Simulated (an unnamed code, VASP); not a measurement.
**One calculation of F, two programs**

```
CELL_PARAMETERS angstrom
3.54012 -2.09190 0.00000
3.54012 2.09190 0.00000
0.00000 0.00000 6.37573
ATOMIC_POSITIONS crystal
F 0.91254 0.08746 0.09601
F 0.58746 0.41254 0.59601
F 0.41254 0.58746 0.40399
F 0.08746 0.91254 0.90399
```

Alike in both runs: task single point; functional PBEsol; k mesh 6 × 6 × 4; occupations gaussian, width 0.05 eV; no spin polarisation.

|  | VASP | unnamed code |
| --- | --- | --- |
| version | VASP 6.6.1 | unnamed code |
| potentials or method | VASP PAW PBE potentials, release 64 (F_h) | scalar-relativistic, plane waves, PAW |
| plane-wave cutoff (eV) | 1350 | 420 |
| valence electrons in the cell | 28 | 28 |

```csv
,VASP,unnamed code,unnamed code less VASP
gap on the k mesh at the Fermi level (eV),3.09,3.09,-0.002
least direct gap on the mesh (eV),3.09,3.09,-0.003
pressure (GPa),-1.8,-1.5,+0.33
"traceless stress, the component that is largest in VASP (GPa)",-1.52,-1.60,-0.080
rms of the force components (eV/Å),0.482,0.496,+0.0140
```

VASP's potentials were made for PBE, not for PBEsol. Atom by atom the forces differ by 0.014 eV/Å (rms over components).
